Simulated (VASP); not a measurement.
Set up this calculation in VASP 6.6.1, as the native input.

```
Task                   : single point
Functional             : r2SCAN
Potentials or basis    : VASP PAW PBE potentials, release 64 (W_sv, C)
Cutoff                 : 660 eV
k mesh                 : 12 × 12 × 11
Occupations            : fermi-dirac, width 0.1 eV
Spin                   : no spin polarisation
Dipole correction      : no
Further INCAR settings : ALGO = Normal; EDIFF = 1e-06; NBANDS = 16
```

The system is WC.

```
W C
1.0
     2.90650    0.00000    0.00000
    -1.45325    2.51710    0.00000
     0.00000    0.00000    2.83660
W C
1 1
Direct
  0.00000 0.00000 0.00000
  0.66667 0.33333 0.50000
```

One way to write it, as run:

POSCAR

```
WC
1.0
    2.9065000000      0.0000000000      0.0000000000
   -1.4532500000      2.5171028400      0.0000000000
    0.0000000000      0.0000000000      2.8366000000
W C
1 1
Direct
    0.0000000000      0.0000000000      0.0000000000
    0.6666666667      0.3333333333      0.5000000000
```

INCAR.step1

```
SYSTEM = WC
PREC = Accurate ; ENCUT = 660
ISMEAR = -1 ; SIGMA = 0.1
LREAL = .FALSE. ; LASPH = .TRUE.
NELM = 120 ; NBANDS = 16
GGA = PE ; ALGO = Normal
EDIFF = 1E-5 ; LWAVE = .TRUE.
LCHARG = .FALSE. ; GGA_COMPAT = .FALSE.
```

INCAR.step2

```
SYSTEM = WC
PREC = Accurate ; ENCUT = 660
EDIFF = 1E-6 ; ISMEAR = -1
SIGMA = 0.1 ; LREAL = .FALSE.
LASPH = .TRUE. ; NELM = 120
ALGO = Normal ; ISIF = 2
LWAVE = .FALSE. ; LCHARG = .FALSE.
METAGGA = R2SCAN ; LMIXTAU = .TRUE.
NBANDS = 16 ; ISTART = 1
GGA_COMPAT = .FALSE.
```

KPOINTS

```
regular mesh
0
G
  12 12 11
  0 0 0
```

Potentials or basis: VASP PAW PBE potentials, release 64 (W_sv, C).

Run with:

```sh
$ cat potpaw_PBE.64/W_sv/POTCAR potpaw_PBE.64/C/POTCAR > POTCAR
$ cp INCAR.step1 INCAR
$ mpirun -np 1 vasp_std > vasp.out
$ cp INCAR.step2 INCAR
$ mpirun -np 1 vasp_std > vasp.out
```

It gave:

```json
{
 "Pressure": "3.2 GPa",
 "Band gap on the k mesh": "zero (bands 9 and 10 overlap by 1.28 eV)"
}
```

Caveat: the cell stands under pressure; the PAW data sets were made with another functional, which shifts forces and pressure a little; spin-orbit coupling is left out, which moves the levels of the heavy elements.

Wall time 91 s on 1 thread of Intel(R) Xeon(R) Processor (Emerald Rapids), on a shared host, peak memory 0.19 GiB.
